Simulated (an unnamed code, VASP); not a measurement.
## Two plane-wave programs on WS2

```xyz
3
Lattice="3.2229 0.0000 0.0000 -1.6115 2.7911 0.0000 0.0000 0.0000 32.2905" Properties=species:S:1:pos:R:3 pbc="T T T"
S     0.0000    1.8608   14.5696
S     0.0000    1.8608   17.7214
W     1.6115    0.9304   16.1455
```

Change from the starting cell: biaxial strain +0.020, atoms relaxed.

Alike in both runs: task relaxation of the atoms; functional PBE; dispersion D3(BJ); k mesh 12 × 12 × 1; occupations gaussian, width 0.02 eV; no spin polarisation.

|  | VASP | unnamed code |
| --- | --- | --- |
| version | VASP 6.6.1 | unnamed code |
| potentials or method | VASP PAW PBE potentials, release 64 (S, W_sv), cutoff 520 eV | scalar-relativistic, plane waves, PAW |
| valence electrons in the cell | 26 | 26 |

The unnamed code gave:

* gap on the k mesh at the Fermi level, each at its own relaxed structure (eV): 1.52

Question: What did VASP give for the same quantities?

Answer: gap on the k mesh at the Fermi level, each at its own relaxed structure (eV): 1.54.

The unnamed code's warnings: stress scf threshold loose, structure snapped to symmetry, xc potential rough in thin density.

Neither program's run includes spin-orbit coupling.

Cost of the runs:

- unnamed code: 39 s of wall time on 1 thread of an Arm Neoverse V2, started by `dft run input.yaml --threads 1 --pin off --max-ram 2560MiB --backend cpu --events-out ev --progress --plain --runs-dir out`.

Each time is that of a single run on a host shared with other jobs, which can slow it. The unnamed code's time covers its whole relaxation, of 4 steps. The unnamed code was a development build. These times show the scale of the cost.
